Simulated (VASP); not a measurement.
# Pb (Fm-3m) in VASP: single point with PBE+D3(BJ)

Aim: the single point of Pb with PBE+D3(BJ).

Everything below comes from runs of VASP 6.6.1. Logs are shortened: lines on timing, memory, paths and dates and some standing lists are left out, and cuts for length are marked.

## Step 1: The cell of the first run

Symmetry: Fm-3m, No. 225, cubic system. Conventional cell: a = 4.959 Å, b = 4.959 Å, c = 4.959 Å, α = 90.00°, β = 90.00°, γ = 90.00°. Within 4.6 Å of Pb (site symmetry m-3m) lie 12 Pb at 3.51 Å.

## Step 2: Single point, PBE+D3(BJ)

INCAR reads:

```
SYSTEM = Pb
PREC = Accurate
ENCUT = 500
EDIFF = 1E-6
ISMEAR = 0
SIGMA = 0.1
LREAL = .False.
LASPH = .True.
NELM = 120
ALGO = Normal
ISIF = 2
LWAVE = .False.
LCHARG = .False.
GGA = PE
IVDW = 12
NBANDS = 13
GGA_COMPAT = .False.
```

KPOINTS reads:

```
regular mesh
0
Gamma
  14 14 14
  0 0 0
```

POSCAR reads:

```
Pb
1.0
    0.0000000000      2.4795026435      2.4795026435
    2.4795026435      0.0000000000      2.4795026435
    2.4795026435      2.4795026435      0.0000000000
Pb
1
Direct
    0.0000000000      0.0000000000      0.0000000000
```

Potentials or basis: VASP PAW PBE potentials, release 64 (Pb_d).

Started as:

```sh
cat potpaw_PBE.64/Pb_d/POTCAR > POTCAR
mpirun -np 1 vasp_std > vasp.out
```

OUTCAR:

```text
SYSTEM = Pb
   PREC = Accurate
   ENCUT = 500
   EDIFF = 1E-6
   ISMEAR = 0
   LREAL = .False.
   LASPH = .True.
   NELM = 120
   ISIF = 2
   GGA = PE
   IVDW = 12
 IVDW          = 12

 ion  position               nearest neighbor table
   1  0.000  0.000  0.000-

  LATTYP: Found a face centered cubic cell.
 ALAT       =     4.9590052870

  Lattice vectors:

 A1 = (   0.0000000000,   2.4795026435,   2.4795026435)
 A2 = (   2.4795026435,   0.0000000000,   2.4795026435)
 A3 = (   2.4795026435,   2.4795026435,   0.0000000000)

Analysis of symmetry for initial positions (statically):
=====================================================================
 Subroutine PRICEL returns:
 Original cell was already a primitive cell.

 Routine SETGRP: Setting up the symmetry group for a
 face centered cubic supercell.

 Subroutine GETGRP returns: Found 48 space group operations
 (whereof 48 operations were pure point group operations)
 out of a pool of 48 trial point group operations.

The static configuration has the point symmetry O_h .

Analysis of symmetry for dynamics (positions and initial velocities):
=====================================================================
 Subroutine PRICEL returns:
 Original cell was already a primitive cell.

 Routine SETGRP: Setting up the symmetry group for a
 face centered cubic supercell.

 Subroutine GETGRP returns: Found 48 space group operations
 (whereof 48 operations were pure point group operations)
 out of a pool of 48 trial point group operations.

The dynamic configuration has the point symmetry O_h .

 Subroutine INISYM returns: Found 48 space group operations
 (whereof 48 operations are pure point group operations),
 and found     1 'primitive' translations

----------------------------------------------------------------------------------------

                                     Primitive cell

  volume of cell :      30.4876

  direct lattice vectors                    reciprocal lattice vectors
     0.000000000  2.479502644  2.479502644    -0.201653344  0.201653344  0.201653344
     2.479502644  0.000000000  2.479502644     0.201653344 -0.201653344  0.201653344
     2.479502644  2.479502644  0.000000000     0.201653344  0.201653344 -0.201653344

  length of vectors
     3.506546266  3.506546266  3.506546266     0.349273838  0.349273838  0.349273838

  position of ions in fractional coordinates (direct lattice)
     0.000000000  0.000000000  0.000000000

  ion indices of the primitive-cell ions
   primitive index   ion index
                 1           1

----------------------------------------------------------------------------------------

 KPOINTS: regular mesh

Automatic generation of k-mesh.
 Grid dimensions read from file:
 generate k-points for:   14   14   14

 Generating k-lattice:

  Cartesian coordinates                     Fractional coordinates (reciprocal lattice)
    -0.014403810  0.014403810  0.014403810     0.071428571  0.000000000  0.000000000
     0.014403810 -0.014403810  0.014403810     0.000000000  0.071428571  0.000000000
     0.014403810  0.014403810 -0.014403810     0.000000000  0.000000000  0.071428571

  Length of vectors
     0.024948131  0.024948131  0.024948131

  Shift w.r.t. Gamma in fractional coordinates (k-lattice)
     0.000000000  0.000000000  0.000000000

 Subroutine IBZKPT returns following result:
 ===========================================

 Found    104 irreducible k-points:

 Following reciprocal coordinates:
            Coordinates               Weight
  0.000000  0.000000  0.000000      1.000000
  0.071429  0.000000  0.000000      8.000000
  0.142857  0.000000  0.000000      8.000000
  0.214286  0.000000  0.000000      8.000000
  0.285714  0.000000  0.000000      8.000000
  0.357143  0.000000  0.000000      8.000000
[... 16 lines left out ...]
  0.214286  0.142857  0.000000     24.000000
  0.285714  0.142857  0.000000     24.000000
 [... further k-points ...]
   k-points           NKPTS =    104   k-points in BZ     NKDIM =    104   number of bands    NBANDS=     13
   number of dos      NEDOS =    301   number of ions     NIONS =      1
   total plane-waves  NPLWV =  21952
   dimension x,y,z NGX =    28 NGY =   28 NGZ =   28
   dimension x,y,z NGXF=    56 NGYF=   56 NGZF=   56
   ions per type =               1
   NGX,Y,Z   is equivalent  to a cutoff of  13.27, 13.27, 13.27 a.u.
   NGXF,Y,Z  is equivalent  to a cutoff of  26.55, 26.55, 26.55 a.u.
 SYSTEM =  Pb
   PREC   = accura    normal or accurate (medium, high low for compatibility)
   ISTART =      0    job   : 0-new  1-cont  2-samecut
   ICHARG =      2    charge: 1-file 2-atom 10-const
   ISPIN  =      1    spin polarized calculation?
   LNONCOLLINEAR =      F non collinear calculations
   LSORBIT =      F    spin-orbit coupling
   LASPH  =      T    aspherical Exc in radial PAW
   ENCUT  =  500.0 eV  36.75 Ry    6.06 a.u.   6.39  6.39  6.39*2*pi/ulx,y,z
   NELM   =    120;   NELMIN=  2; NELMDL= -5     # of ELM steps
   EDIFF  = 0.1E-05   stopping-criterion for ELM
   LREAL  =      F    real-space projection
   EDIFFG = 0.1E-04   stopping-criterion for IOM
   NSW    =      0    number of steps for IOM
   IBRION =     -1    ionic relax: 0-MD 1-quasi-New 2-CG
   NFREE  =      0    steps in history (QN), initial steepest desc. (CG)
   ISIF   =      2    stress and relaxation
   ISYM   =      2    0-nonsym 1-usesym 2-fastsym
   POTIM  = 0.5000    time-step for ionic-motion
   TEBEG  =    0.0;   TEEND  =   0.0 temperature during run
   PSTRESS=    0.0 pullay stress
   NELECT =      14.0000    total number of electrons
   NUPDOWN=      -1.0000    fix difference up-down
   EMIN   =  10.00;   EMAX   =-10.00  energy-range for DOS
   EFERMI =   0.00;   METHOD = LEGACY
   ISMEAR =     0;   SIGMA  =   0.10  broadening in eV -4-tet -1-fermi 0-gaus
   EFERMI_NEDOS =   21; number of points for ismear=-14 and -15
   IALGO  =     38    algorithm
   IMIX   =      4    mixing-type and parameters
     AMIX     =   0.40;   BMIX     =  1.00
     AMIX_MAG =   1.60;   BMIX_MAG =  1.00
  volume/ion in A,a.u.               =      30.49       205.74
  Fermi-wavevector in a.u.,A,eV,Ry     =   1.263018  2.386758 21.704217  1.595215
  Thomas-Fermi vector in A             =   2.396397
   LORBIT       =      0    0 simple, 1 ext, 2 COOP (PROOUT), +10 PAW based schemes
   GGA     = PE    functional components
   LHFCALC =     F    Hartree Fock is set to
   AEXX    =    0.0000 exact exchange contribution
   IVDW    =    12    specifies the selected vdW correction
   LEPSILON=     F    determine dielectric tensor
   LRPA    =     F    only Hartree local field effects (RPA)
 non-spin polarized calculation
 Gauss-broadening in eV      SIGMA  =   0.10
  energy-cutoff  :      500.00
  volume of cell :       30.49
 maximum number of plane-waves:       785
 NGX is ok and might be reduce to    28

 number of electron      14.0000000 magnetization

 Free energy of the ion-electron system (eV)
  ---------------------------------------------------
  ext. energy  EPLUGINS =         0.00000000
  ---------------------------------------------------
  free energy    TOTEN  =        -3.55882398 eV

  energy without entropy =       -3.55665772  energy(sigma->0) =       -3.55774085

 E-fermi :   7.2570     XC(G=0): -10.1588

 val. band max:        7.1159561752   @ k =   0.3571   0.1429   0.0714
 cond. band min:       7.2587824387   @ k =   0.3571   0.2143   0.0000
 fundamental gap:      0.1428262635
 Fermi energy:         7.2570196786

 k-point     1 :       0.0000    0.0000    0.0000
  band No.  band energies     occupation
      1      -9.8468      2.00000
      2      -9.8468      2.00000
      3      -9.8468      2.00000
      4      -9.7091      2.00000
      5      -9.7091      2.00000
      6      -4.4962      2.00000
      7      14.5968      0.00000
      8      14.5968      0.00000
      9      14.5968      0.00000
     10      16.9811      0.00000
     11      18.4917      0.00000
     12      19.6659      0.00000
     13      19.6659      0.00000

 k-point     2 :       0.0714    0.0000    0.0000
  band No.  band energies     occupation
      1      -9.8469      2.00000
      2      -9.8395      2.00000
      3      -9.8395      2.00000
      4      -9.7096      2.00000
      5      -9.7096      2.00000
      6      -4.3985      2.00000
      7      13.4077      0.00000
      8      14.4736      0.00000
      9      14.4736      0.00000
     10      16.7473      0.00000
     11      19.0271      0.00000
     12      19.8850      0.00000
     13      19.8850      0.00000

 k-point     3 :       0.1429    0.0000    0.0000
  band No.  band energies     occupation
      1      -9.8481      2.00000
      2      -9.8229      2.00000
      3      -9.8229      2.00000
      4      -9.7071      2.00000
      5      -9.7071      2.00000
      6      -4.1052      2.00000
      7      11.2491      0.00000
      8      14.1607      0.00000
      9      14.1607      0.00000
     10      16.4570      0.00000
     11      19.8515      0.00000
     12      20.3292      0.00000
     13      20.3848      0.00000
[... 305 lines left out ...]
 k-point    23 :       0.2143    0.1429    0.0000
  band No.  band energies     occupation
      1      -9.8865      2.00000
      2      -9.7770      2.00000
      3      -9.7698      2.00000
      4      -9.7469      2.00000
      5      -9.6708      2.00000
      6      -3.6181      2.00000
      7      10.4750      0.00000
      8      12.3418      0.00000
      9      12.6487      0.00000
     10      15.8254      0.00000
     11      16.8349      0.00000
     12      21.3578      0.00000
     13      22.2340      0.00000

 k-point    24 :       0.2857    0.1429    0.0000
  band No.  band energies     occupation
      1      -9.8870      2.00000
      2      -9.7899      2.00000
      3      -9.7621      2.00000
      4      -9.7208      2.00000
      5      -9.6410      2.00000
      6      -3.0722      2.00000
      7       8.4537      0.00000
      8      11.9276      0.00000
      9      12.1674      0.00000
     10      15.6404      0.00000
     11      17.2299      0.00000
     12      20.9212      0.00000
     13      21.6070      0.00000

 [... further k-points ...]

------------------------ aborting loop because EDIFF is reached ----------------------------------------

 Edisp (eV)   -0.40740

 E8    (eV) :    -0.2065

  FORCE on cell =-STRESS in cart. coord.  units (eV):
  Direction    XX          YY          ZZ          XY          YZ          ZX
  --------------------------------------------------------------------------------------
  -------------------------------------------------------------------------------------
  Total      -0.01063    -0.01063    -0.01063     0.00000     0.00000    -0.00000
  in kB      -0.55837    -0.55837    -0.55837     0.00000     0.00000    -0.00000
  external pressure =       -0.56 kB  Pullay stress =        0.00 kB

 VOLUME and BASIS-vectors are now :
 -----------------------------------------------------------------------------
  energy-cutoff  :      500.00
  volume of cell :       30.49
      direct lattice vectors                 reciprocal lattice vectors
     0.000000000  2.479502644  2.479502644    -0.201653344  0.201653344  0.201653344
     2.479502644  0.000000000  2.479502644     0.201653344 -0.201653344  0.201653344
     2.479502644  2.479502644  0.000000000     0.201653344  0.201653344 -0.201653344

 POSITION                                       TOTAL-FORCE (eV/Angst)
 -----------------------------------------------------------------------------------
      0.00000      0.00000      0.00000         0.000000      0.000000      0.000000
 -----------------------------------------------------------------------------------
    total drift:                               -0.000000     -0.000000     -0.000000

  FREE ENERGIE OF THE ION-ELECTRON SYSTEM (eV)
  ---------------------------------------------------
  free  energy   TOTEN  =        -3.9662263745 eV

  energy  without entropy=       -3.9640601198  energy(sigma->0) =       -3.96514325
```

It took 20 s on 1 thread of Intel Xeon 8481C, shared host; peak memory 0.19 GiB.

What came out:

```yaml
Free_energy: -3.9662 eV
Pressure: -0.1 GPa
Band_gap_on_the_k_mesh: zero (bands 7 and 8 overlap by 8.92 eV)
Dispersion_energy_per_atom: -0.407 eV
```

Caveat: spin-orbit coupling is left out, which moves the levels of the heavy elements.

The gap in the log of VASP goes by the Fermi energy; the results here count the filled bands.